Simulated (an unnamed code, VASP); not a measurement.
Given: the input of a run of VASP 6.6.1 on InSe.

Contents of INCAR:

```
ALGO = Normal
EDIFF = 1E-6
ENCUT = 520
GGA = PE
ISIF = 2
ISMEAR = 0
LASPH = T
LCHARG = F
LREAL = F
LWAVE = F
NBANDS = 27
NELM = 100
PREC = Accurate
SIGMA = 0.019000000000000003
```

File KPOINTS:

```
k-points
0
Gamma
  8 8 8
```

File POSCAR:

```
InSe
1.0
    2.0000000000      1.1547005384      8.4400000000
   -2.0000000000      1.1547005384      8.4400000000
    0.0000000000     -2.3094010768      8.4400000000
In Se
2 2
Direct
    0.8886000000      0.8886000000      0.8886000000
    0.0000000000      0.0000000000      0.0000000000
    0.1719000000      0.1719000000      0.1719000000
    0.3835000000      0.3835000000      0.3835000000
```

Potentials or basis: VASP PAW PBE potentials, release 64 (In_d, Se).

Run with:

```console
$ cat potpaw_PBE.64/In_d/POTCAR potpaw_PBE.64/Se/POTCAR > POTCAR
$ mpirun -np 1 vasp_std > vasp.out
```

Question: Translate it to the unnamed code. Potentials there: unnamed-code PAW.

Answer: As run (the cutoff follows the program's own potentials):

input.yaml

```yaml
crystal:
  lattice:
    - [2.0, 1.1547005384, 8.44]
    - [-2.0, 1.1547005384, 8.44]
    - [0.0, -2.3094010768, 8.44]
  atoms:
    - { symbol: In, position: [0.8886, 0.8886, 0.8886] }
    - { symbol: In, position: [0.0, 0.0, 0.0] }
    - { symbol: Se, position: [0.1719, 0.1719, 0.1719] }
    - { symbol: Se, position: [0.3835, 0.3835, 0.3835] }
hamiltonian:
  xc: pbe
  pseudopotentials: { kind: paw }
kpoints:
  mp_grid: { grid: [8, 8, 8] }
scf:
  occupations: { method: gaussian, width: 0.019 }
output:
  forces: true
  stress: true
  eigenvalues: true
```

Potentials or basis: unnamed-code PAW.

Launch:

```bash
$ dft run input.yaml --threads 2 --pin off --max-ram 5632MiB --backend cpu --events-out ev --progress --plain --runs-dir out
```

Both were run:

|  | VASP | unnamed code | unnamed code less VASP |
| --- | --- | --- | --- |
| gap on the k mesh at the Fermi level (eV) | 0.43 | 0.44 | +0.013 |
| least direct gap on the mesh (eV) | 0.43 | 0.44 | +0.013 |
| pressure (GPa) | 2.8 | 2.7 | -0.04 |
| traceless stress, the component that is largest in VASP (GPa) | -0.80 | -0.80 | +0.005 |
| rms of the force components (eV/Å) | 0.187 | 0.178 | -0.0090 |

Atom by atom the forces differ by 0.009 eV/Å (rms over components). VASP's potentials hold 38 valence electrons a cell and the unnamed code's 58, so a difference there can come from the potentials and not from the codes.

Cost of the runs:

|  | VASP | unnamed code |
| --- | --- | --- |
| wall time | not given | 21 s |
| run on | 1 core | 2 threads |
| processor | Intel Xeon 6975P-C (Granite Rapids) | Intel Xeon at 2.5 GHz (Skylake/Cascade Lake) |
| launch command | `mpirun -np 1 vasp_std > vasp.out` | `dft run input.yaml --threads 2 --pin off --max-ram 5632MiB --backend cpu --events-out ev --progress --plain --runs-dir out` |

Each time is that of a single run on a shared host, so it is rough. A run may also have computed things that aren't shown. The unnamed code was a development build. These times show the scale of the cost.
